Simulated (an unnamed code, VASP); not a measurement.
**Two plane-wave programs on CaH5**

```
Ca H
1.0
     3.81196    0.00000    0.00000
    -1.90598    3.30125    0.00000
     0.00000    0.00000    5.17454
Ca H
1 5
Direct
  0.00000 0.00000 0.50000
  0.66667 0.33333 0.79599
  0.00000 0.00000 0.00000
  0.66667 0.33333 0.20401
  0.33333 0.66667 0.20401
  0.33333 0.66667 0.79599
```

Change from the starting cell: species swapped into the BaSn5 type (P6/mmm, No. 191).

Alike in both runs: task relaxation of cell and atoms; functional PBE; k mesh 6 × 6 × 4; occupations gaussian, width 0.1 eV; no spin polarisation.

```csv
,VASP,unnamed code
version,VASP 6.6.1,unnamed code
potentials or method,"VASP PAW PBE potentials, release 64 (Ca_sv, H), cutoff 600 eV","scalar-relativistic, plane waves, PAW"
valence electrons in the cell,15,15
```

```csv
,VASP,unnamed code,unnamed code less VASP
"gap on the k mesh at the Fermi level, each at its own relaxed structure (eV)",none,none,-
relaxed volume (Å³/atom),12.65,10.72,-1.929
relaxed length of the cell vector where the two differ most in proportion (Å),4.591,4.273,-0.3184
```

A gap of «none» marks a metal or a gap that the smearing closes. One of these differences is far larger than is usual between the two programs; its cause wasn't traced.

Noted on VASP's run: the volume moved by over 15 %.

Cost of the runs:

|  | VASP | unnamed code |
| --- | --- | --- |
| wall time | not given | 15 s |
| run on | 1 core | 1 thread |
| processor | Intel Xeon 8259CL | Arm Neoverse V2 |
| launch command | `mpirun -np 1 vasp_std > vasp.out` | `dft run input.yaml --threads 1 --pin off --max-ram 2048MiB --backend cpu --events-out ev --progress --plain --runs-dir out` |

Each run was timed once on a shared host, so it is rough. The unnamed code's time covers its whole relaxation, of 13 steps. The unnamed code was a development build.
